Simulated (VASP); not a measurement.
# Mg (P6/mmm) in VASP: relaxation of cell and atoms with LDA

Aim: the relaxation of cell and atoms of Mg with LDA.

Program: VASP 6.6.1. These are calculated values, not measurements. Logs are shortened: lines on timing, memory, paths and dates and some standing lists are left out, and cuts for length are marked.

### Step 1. The cell of the first run

The structure is hexagonal, space group P6/mmm (No. 191). The conventional cell has a = 3.761 Å, b = 3.761 Å, c = 2.235 Å, α = 90.00°, β = 90.00°, γ = 120.00°. Mg (site symmetry 6/mmm) has 14 Mg at 2.23 to 2.44 Å within 3.0 Å. Within 2.9 Å of Mg (site symmetry -6m2) lie 11 Mg at 2.17 to 2.44 Å.

This isn't the form of Mg at room conditions, which is hcp.

### Step 2. Relaxation of cell and atoms, LDA, target pressure 180 GPa, at which the enthalpy is minimised

INCAR

```
SYSTEM = Mg
PREC = Accurate
ENCUT = 600
EDIFF = 1E-7
ISMEAR = -1
SIGMA = 0.08
LREAL = .FALSE.
LASPH = .TRUE.
NELM = 120
ALGO = Normal
ISIF = 3
LWAVE = .FALSE.
LCHARG = .FALSE.
GGA = CA
IBRION = 2
NSW = 32
EDIFFG = -0.005
PSTRESS = 1800.0
GGA_COMPAT = .FALSE.
NELMIN = 4
```

KPOINTS

```
regular mesh
0
G
  10 10 14
  0 0 0
```

POSCAR

```
Mg
1.0
    3.7612924306      0.0000000000      0.0000000000
   -1.8806462153      3.2573747960      0.0000000000
    0.0000000000      0.0000000000      2.2346962551
Mg
3
Direct
    0.0000000000      0.0000000000      0.0000000000
    0.3333333333      0.6666666667      0.5000000000
    0.6666666667      0.3333333333      0.5000000000
```

Potentials or basis: VASP PAW LDA potentials, release 64 (Mg).

Command:

```
$ cat potpaw_LDA.64/Mg/POTCAR > POTCAR
$ mpirun -np 1 vasp_std > vasp.out
```

OUTCAR:

```text
SYSTEM = Mg
   PREC = Accurate
   ENCUT = 600
   EDIFF = 1E-7
   ISMEAR = -1
   LREAL = .FALSE.
   LASPH = .TRUE.
   NELM = 120
   ISIF = 3
   GGA = CA
   IBRION = 2
   NSW = 32
   EDIFFG = -0.005
   PSTRESS = 1800.0
   NELMIN = 4

 ion  position               nearest neighbor table
   1  0.000  0.000  0.000-   2 2.44   3 2.44   2 2.44   3 2.44   3 2.44   3 2.44   2 2.44   2 2.44
                             3 2.44   3 2.44   2 2.44   2 2.44
   2  0.333  0.667  0.500-   3 2.17   3 2.17   3 2.17   1 2.44   1 2.44   1 2.44   1 2.44   1 2.44
                             1 2.44   3 3.12   3 3.12   3 3.12   3 3.12   3 3.12   3 3.12
   3  0.667  0.333  0.500-   2 2.17   2 2.17   2 2.17   1 2.44   1 2.44   1 2.44   1 2.44   1 2.44
                             1 2.44   2 3.12   2 3.12   2 3.12   2 3.12   2 3.12   2 3.12

  LATTYP: Found a hexagonal cell.
 ALAT       =     3.7612924306
 C/A-ratio  =     0.5941298892

  Lattice vectors:

 A1 = (   3.7612924306,   0.0000000000,   0.0000000000)
 A2 = (  -1.8806462153,   3.2573747960,   0.0000000000)
 A3 = (   0.0000000000,   0.0000000000,   2.2346962551)

Analysis of symmetry for initial positions (statically):
=====================================================================
 Subroutine PRICEL returns:
 Original cell was already a primitive cell.

 Routine SETGRP: Setting up the symmetry group for a
 hexagonal supercell.

 Subroutine GETGRP returns: Found 24 space group operations
 (whereof 24 operations were pure point group operations)
 out of a pool of 24 trial point group operations.

The static configuration has the point symmetry D_6h.

Analysis of symmetry for dynamics (positions and initial velocities):
=====================================================================
 Subroutine PRICEL returns:
 Original cell was already a primitive cell.

 Routine SETGRP: Setting up the symmetry group for a
 hexagonal supercell.

 Subroutine GETGRP returns: Found 24 space group operations
 (whereof 24 operations were pure point group operations)
 out of a pool of 24 trial point group operations.

The dynamic configuration has the point symmetry D_6h.

 Subroutine INISYM returns: Found 24 space group operations
 (whereof 24 operations are pure point group operations),
 and found     1 'primitive' translations

----------------------------------------------------------------------------------------

                                     Primitive cell

  volume of cell :      27.3794

  direct lattice vectors                    reciprocal lattice vectors
     3.761292431  0.000000000  0.000000000     0.265866060  0.153497841  0.000000000
    -1.880646215  3.257374796  0.000000000     0.000000000  0.306995683  0.000000000
     0.000000000  0.000000000  2.234696255     0.000000000  0.000000000  0.447488108

  length of vectors
     3.761292431  3.761292431  2.234696255     0.306995683  0.306995683  0.447488108

  position of ions in fractional coordinates (direct lattice)
     0.000000000  0.000000000  0.000000000
     0.333333333  0.666666667  0.500000000
     0.666666667  0.333333333  0.500000000

  ion indices of the primitive-cell ions
   primitive index   ion index
                 1           1
                 2           2
                 3           3

----------------------------------------------------------------------------------------

 KPOINTS: regular mesh

Automatic generation of k-mesh.
 Grid dimensions read from file:
 generate k-points for:   10   10   14

 Generating k-lattice:

  Cartesian coordinates                     Fractional coordinates (reciprocal lattice)
     0.026586606  0.015349784  0.000000000     0.100000000 -0.000000000  0.000000000
     0.000000000  0.030699568  0.000000000     0.000000000  0.100000000  0.000000000
     0.000000000  0.000000000  0.031963436     0.000000000  0.000000000  0.071428571

  Length of vectors
     0.030699568  0.030699568  0.031963436

  Shift w.r.t. Gamma in fractional coordinates (k-lattice)
     0.000000000  0.000000000  0.000000000

 Subroutine IBZKPT returns following result:
 ===========================================

 Found    112 irreducible k-points:

 Following reciprocal coordinates:
            Coordinates               Weight
  0.000000  0.000000  0.000000      1.000000
  0.100000  0.000000  0.000000      6.000000
  0.200000  0.000000  0.000000      6.000000
  0.300000  0.000000  0.000000      6.000000
  0.400000  0.000000  0.000000      6.000000
  0.500000 -0.000000  0.000000      3.000000
[... 16 lines left out ...]
  0.300000  0.100000  0.071429     24.000000
  0.400000  0.100000  0.071429     24.000000
 [... further k-points ...]
   k-points           NKPTS =    112   k-points in BZ     NKDIM =    112   number of bands    NBANDS=      7
   number of dos      NEDOS =    301   number of ions     NIONS =      3
   total plane-waves  NPLWV =  16200
   dimension x,y,z NGX =    30 NGY =   30 NGZ =   18
   dimension x,y,z NGXF=    60 NGYF=   60 NGZF=   36
   ions per type =               3
   NGX,Y,Z   is equivalent  to a cutoff of  13.26, 13.26, 13.39 a.u.
   NGXF,Y,Z  is equivalent  to a cutoff of  26.52, 26.52, 26.78 a.u.
 SYSTEM =  Mg
   PREC   = accura    normal or accurate (medium, high low for compatibility)
   ISTART =      0    job   : 0-new  1-cont  2-samecut
   ICHARG =      2    charge: 1-file 2-atom 10-const
   ISPIN  =      1    spin polarized calculation?
   LNONCOLLINEAR =      F non collinear calculations
   LSORBIT =      F    spin-orbit coupling
   LASPH  =      T    aspherical Exc in radial PAW
   ENCUT  =  600.0 eV  44.10 Ry    6.64 a.u.   7.51  7.51  4.46*2*pi/ulx,y,z
   NELM   =    120;   NELMIN=  4; NELMDL= -5     # of ELM steps
   EDIFF  = 0.1E-06   stopping-criterion for ELM
   LREAL  =      F    real-space projection
   EDIFFG = -.5E-02   stopping-criterion for IOM
   NSW    =     32    number of steps for IOM
   IBRION =      2    ionic relax: 0-MD 1-quasi-New 2-CG
   NFREE  =      1    steps in history (QN), initial steepest desc. (CG)
   ISIF   =      3    stress and relaxation
   ISYM   =      2    0-nonsym 1-usesym 2-fastsym
   POTIM  = 0.5000    time-step for ionic-motion
   TEBEG  =    0.0;   TEEND  =   0.0 temperature during run
   PSTRESS= 1800.0 pullay stress
   NELECT =       6.0000    total number of electrons
   NUPDOWN=      -1.0000    fix difference up-down
   EMIN   =  10.00;   EMAX   =-10.00  energy-range for DOS
   EFERMI =   0.00;   METHOD = LEGACY
   ISMEAR =    -1;   SIGMA  =   0.08  broadening in eV -4-tet -1-fermi 0-gaus
   EFERMI_NEDOS =   21; number of points for ismear=-14 and -15
   IALGO  =     38    algorithm
   IMIX   =      4    mixing-type and parameters
     AMIX     =   0.40;   BMIX     =  1.00
     AMIX_MAG =   1.60;   BMIX_MAG =  1.00
  volume/ion in A,a.u.               =       9.13        61.59
  Fermi-wavevector in a.u.,A,eV,Ry     =   0.987001  1.865161 13.254393  0.974170
  Thomas-Fermi vector in A             =   2.118423
   LORBIT       =      0    0 simple, 1 ext, 2 COOP (PROOUT), +10 PAW based schemes
   GGA     = CA    functional components
   LHFCALC =     F    Hartree Fock is set to
   AEXX    =    0.0000 exact exchange contribution
   IVDW    =     0    specifies the selected vdW correction
   LEPSILON=     F    determine dielectric tensor
   LRPA    =     F    only Hartree local field effects (RPA)
 conjugate gradient relaxation of ions
 non-spin polarized calculation
  energy-cutoff  :      600.00
  volume of cell :       27.38
 maximum number of plane-waves:       933
   NGX = 15   NGY = 15   NGZ =  9

--------------------------------------- Ionic step        1  -------------------------------------------

 number of electron       6.0000000 magnetization

 Free energy of the ion-electron system (eV)
  ---------------------------------------------------
  ext. energy  EPLUGINS =         0.00000000
  ---------------------------------------------------
  free energy    TOTEN  =         5.31673382 eV

  energy without entropy =        5.33504156  energy(sigma->0) =        5.32588769

------------------------ aborting loop because EDIFF is reached ----------------------------------------

  FORCE on cell =-STRESS in cart. coord.  units (eV):
  Direction    XX          YY          ZZ          XY          YZ          ZX
  --------------------------------------------------------------------------------------
  -------------------------------------------------------------------------------------
  Total       31.5090811     31.5090811     31.4300360      0.0000000     -0.0000000      0.0000000
  in kB     1843.8389620   1843.8389621   1839.2134246      0.0000000     -0.0000000      0.0000000
  external PRESSURE =      42.2971162 kB  Pullay stress =    1800.0000000 kB

 VOLUME and BASIS-vectors are now :
 -----------------------------------------------------------------------------
  energy-cutoff  :      600.00
  volume of cell :       27.38
      direct lattice vectors                 reciprocal lattice vectors
     3.761292431  0.000000000  0.000000000     0.265866060  0.153497841  0.000000000
    -1.880646215  3.257374796  0.000000000     0.000000000  0.306995683  0.000000000
     0.000000000  0.000000000  2.234696255     0.000000000  0.000000000  0.447488108
[... 126 lines left out ...]
  FREE ENERGIE OF THE ION-ELECTRON SYSTEM (eV)
  ---------------------------------------------------
  free  energy   TOTEN  =         5.0835049455 eV

  energy  without entropy=        5.1019056793  energy(sigma->0) =        5.09270531

  enthalpy is  TOTEN    =        36.0739361364 eV   P V=       30.9904311909

--------------------------------------- Ionic step        5  -------------------------------------------

 number of electron       6.0000000 magnetization

 Free energy of the ion-electron system (eV)
  ---------------------------------------------------
  ext. energy  EPLUGINS =         0.00000000
  ---------------------------------------------------
  free energy    TOTEN  =         5.08404959 eV

  energy without entropy =        5.10245655  energy(sigma->0) =        5.09325307

 E-fermi :   9.7592     XC(G=0): -12.1936

 val. band max:        9.7591245610   @ k =   0.3000   0.2000   0.4286
 cond. band min:       9.7612861211   @ k =   0.4000   0.1000   0.0000
 fundamental gap:      0.0021615601
 Fermi energy:         9.7591714903

 k-point     1 :       0.0000    0.0000    0.0000
  band No.  band energies     occupation
      1      -1.9843      2.00000
      2       9.4208      1.97130
      3       9.4208      1.97130
      4       9.4270      1.96904
      5       9.4270      1.96904
      6      13.2516      0.00000
      7      14.6374      0.00000

 k-point     2 :       0.1000    0.0000    0.0000
  band No.  band energies     occupation
      1      -1.8399      2.00000
      2       7.9856      2.00000
      3       8.5047      2.00000
      4       9.8440      0.51461
      5      10.5718      0.00008
      6      13.9392      0.00000
      7      15.2931      0.00000
[... 201 lines left out ...]
 k-point    23 :       0.3000    0.1000    0.0714
  band No.  band energies     occupation
      1      -0.0015      2.00000
      2       3.8923      2.00000
      3       6.2215      2.00000
      4      10.0846      0.03364
      5      14.0540      0.00000
      6      18.1717      0.00000
      7      20.3225      0.00000

 k-point    24 :       0.4000    0.1000    0.0714
  band No.  band energies     occupation
      1       1.0789      2.00000
      2       2.3863      2.00000
      3       6.0017      2.00000
      4       9.8853      0.34259
      5      16.0598      0.00000
      6      18.2998      0.00000
      7      19.8629      0.00000

 [... further k-points ...]
[... 5 lines left out ...]
  --------------------------------------------------------------------------------------
  -------------------------------------------------------------------------------------
  Total       30.9931377     30.9931377     30.9983252      0.0000000      0.0000000      0.0000000
  in kB     1800.1890797   1800.1890798   1800.4903909      0.0000000      0.0000000      0.0000000
  external PRESSURE =       0.2895168 kB  Pullay stress =    1800.0000000 kB

 VOLUME and BASIS-vectors are now :
 -----------------------------------------------------------------------------
  energy-cutoff  :      600.00
  volume of cell :       27.58
      direct lattice vectors                 reciprocal lattice vectors
     3.771549738  0.000000000  0.000000000     0.265142997  0.153080381  0.000000000
    -1.885774869  3.266257885  0.000000000     0.000000000  0.306160761  0.000000000
    -0.000000000 -0.000000000  2.239173234     0.000000000 -0.000000000  0.446593405

 POSITION                                       TOTAL-FORCE (eV/Angst)
 -----------------------------------------------------------------------------------
     -0.00000     -0.00000      2.23917         0.000000      0.000000      0.000000
     -0.00000      2.17751      1.11959        -0.000000      0.000000      0.000000
      1.88577      1.08875      1.11959         0.000000     -0.000000      0.000000
 -----------------------------------------------------------------------------------
    total drift:                                0.000000     -0.000000     -0.000000

  FREE ENERGIE OF THE ION-ELECTRON SYSTEM (eV)
  ---------------------------------------------------
  free  energy   TOTEN  =         5.0840495865 eV

  energy  without entropy=        5.1024565530  energy(sigma->0) =        5.09325307

  enthalpy is  TOTEN    =        36.0739319371 eV   P V=       30.9898823506

 reached required accuracy - stopping structural energy minimisation
```

Wall time 99 s (1 thread of Intel Xeon 8481C, shared host); peak memory 0.15 GiB.

What came out:

```
Free energy                                                : 5.0840 eV
Relaxed volume                                             : 9.19 Å³/atom
Relaxed cell                                               : a = 3.772 Å, b = 3.772 Å, c = 2.239 Å, α = 90.00°, β = 90.00°, γ = 120.00°
Space group after relaxing (to 0.1 Å)                      : P6/mmm (No. 191)
Energy change on relaxing (the run minimises the enthalpy) : -77.6 meV/atom
Ionic steps                                                : 5
Pressure after relaxing                                    : 180.0 GPa
Band gap on the k mesh                                     : zero (bands 3 and 4 overlap by 5.08 eV)
```

The path:
| step | energy change (eV) | largest force (eV/Å) | pressure (GPa) | volume (Å³) |
| --- | --- | --- | --- | --- |
| 1 | 0.0000 | 0.0000 | 184.23 | 27.38 |
| 2 | -1.0526 | 0.0000 | 165.39 | 28.35 |
| 3 | -0.2379 | 0.0000 | 179.94 | 27.59 |
| 4 | -0.2332 | 0.0000 | 180.02 | 27.58 |
| 5 | -0.2327 | 0.0000 | 180.03 | 27.58 |

Final structure:
```yaml
crystal:
  lattice:
    - [3.77155, 0.00000, 0.00000]
    - [-1.88577, 3.26626, 0.00000]
    - [0.00000, 0.00000, 2.23917]
  atoms:
    - { symbol: Mg, position: [0.00000, 0.00000, 0.00000] }
    - { symbol: Mg, position: [0.33333, 0.66667, 0.50000] }
    - { symbol: Mg, position: [0.66667, 0.33333, 0.50000] }
```

Levels at points of the mesh, in eV from the Fermi level:
```csv
k point,band 1,band 2,band 3,band 4,band 5,band 6,band 7
"(0.00, 0.00, 0.00)",-11.74,-0.34,-0.34,-0.33,-0.33,3.49,4.88
"(0.50, 0.00, 0.00)",-8.30,-8.28,-2.84,-1.22,7.80,8.03,10.41
"(0.00, 0.00, 0.50)",-5.03,-4.42,3.86,3.86,4.18,4.18,6.92
"(0.50, 0.00, 0.50)",-2.55,-2.00,-1.90,-0.72,2.14,3.02,6.21
```

Caveat: the cell is relaxed towards a set pressure, so the run minimises the enthalpy, not the energy.
